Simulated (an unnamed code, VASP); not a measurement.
## MoS2: VASP beside the unnamed code

The input INCAR:

```
SYSTEM = MoS2
PREC     = Accurate       ! precision mode
ENCUT    = 520            ! plane-wave cutoff, eV
EDIFF    = 1E-6           ! SCF threshold, eV
ISMEAR   = 0              ! smearing method
SIGMA    = 0.05           ! smearing width, eV
LREAL    = .False.        ! projectors in reciprocal space
LASPH    = .True.         ! aspherical terms in the spheres
NELM     = 100            ! most SCF steps
ALGO     = Normal         ! electronic algorithm
ISIF     = 2              ! what is computed and relaxed
LWAVE    = .False.        ! write WAVECAR
LCHARG   = .False.        ! write CHGCAR
GGA      = PS             ! functional
NBANDS   = 49             ! bands
```

File KPOINTS:

```
regular mesh
0
Gamma
  12 12 1
  0 0 0
```

The input POSCAR:

```
MoS2
1.0
    3.1407285108      0.0000000000      0.0000000000
   -1.5703642554      2.7199506767      0.0305994451
    0.0000000000      0.3151564481     28.0139064959
Mo S
3 6
Direct
    0.6666666667      0.3333333333      0.0000000000
    0.3333333333      0.6666666667      0.7755311770
    0.3333333333      0.6666666667      0.2244688230
    0.3333333333      0.6666666667      0.0556609006
    0.6666666667      0.3333333333      0.8311968859
    0.6666666667      0.3333333333      0.2800842459
    0.3333333333      0.6666666667      0.9443390994
    0.6666666667      0.3333333333      0.7199157541
    0.6666666667      0.3333333333      0.1688031141
```

Input for the unnamed code:

```yaml
crystal:
  lattice:
    - [3.1407285108, 0.0, 0.0]
    - [-1.5703642554, 2.7199506767, 0.0305994451]
    - [0.0, 0.3151564481, 28.0139064959]
  atoms:
    - { symbol: Mo, position: [0.6666666667, 0.3333333333, 0.0] }
    - { symbol: Mo, position: [0.3333333333, 0.6666666667, 0.775531177] }
    - { symbol: Mo, position: [0.3333333333, 0.6666666667, 0.224468823] }
    - { symbol: S, position: [0.3333333333, 0.6666666667, 0.0556609006] }
    - { symbol: S, position: [0.6666666667, 0.3333333333, 0.8311968859] }
    - { symbol: S, position: [0.6666666667, 0.3333333333, 0.2800842459] }
    - { symbol: S, position: [0.3333333333, 0.6666666667, 0.9443390994] }
    - { symbol: S, position: [0.6666666667, 0.3333333333, 0.7199157541] }
    - { symbol: S, position: [0.6666666667, 0.3333333333, 0.1688031141] }
basis:
  ecutwfc: 420
kpoints:
  mp_grid: { grid: [12, 12, 1] }
hamiltonian:
  xc: pbesol
scf:
  occupations: { method: gaussian, width: 0.05 }
output:
  forces: true
  stress: true
  eigenvalues: true
```

Change from the starting cell: strain +0.0225 x Voigt [0, 0, 0, 1, 0, 0], atoms carried along.

Alike in both runs: task single point; functional PBEsol; k mesh 12 × 12 × 1; occupations gaussian, width 0.05 eV; no spin polarisation.

|  | VASP | unnamed code |
| --- | --- | --- |
| version | VASP 6.6.1 | unnamed code |
| potentials or method | VASP PAW PBE potentials, release 64 (Mo_sv, S) | scalar-relativistic, plane waves, PAW |
| plane-wave cutoff (eV) | 520 | 420 |
| valence electrons in the cell | 78 | 78 |

```tsv
	VASP	unnamed code	unnamed code less VASP
gap on the k mesh at the Fermi level (eV)	1.20	1.19	-0.014
least direct gap on the mesh (eV)	1.76	1.76	-0.005
rms of the force components (eV/Å)	0.157	0.157	+0.0002
```

VASP's potentials were made for PBE, not for PBEsol. Atom by atom the forces differ by 0.001 eV/Å (rms over components).

How long it took:

|  | VASP | unnamed code |
| --- | --- | --- |
| wall time | not given | 41 s |
| run on | 1 core | 2 threads |
| processor | AMD EPYC 9R45 (Zen 5) | Intel Xeon at 2.5 GHz (Skylake/Cascade Lake) |
| launch command | `mpirun -np 1 vasp_std > vasp.out` | `dft run input.yaml --threads 2 --pin off --max-ram 5120MiB --backend cpu --events-out ev --progress --plain --runs-dir out` |

Each run was timed once on a host shared with other jobs, which can slow it. A time includes anything else that the run computed. The unnamed code was a development build.
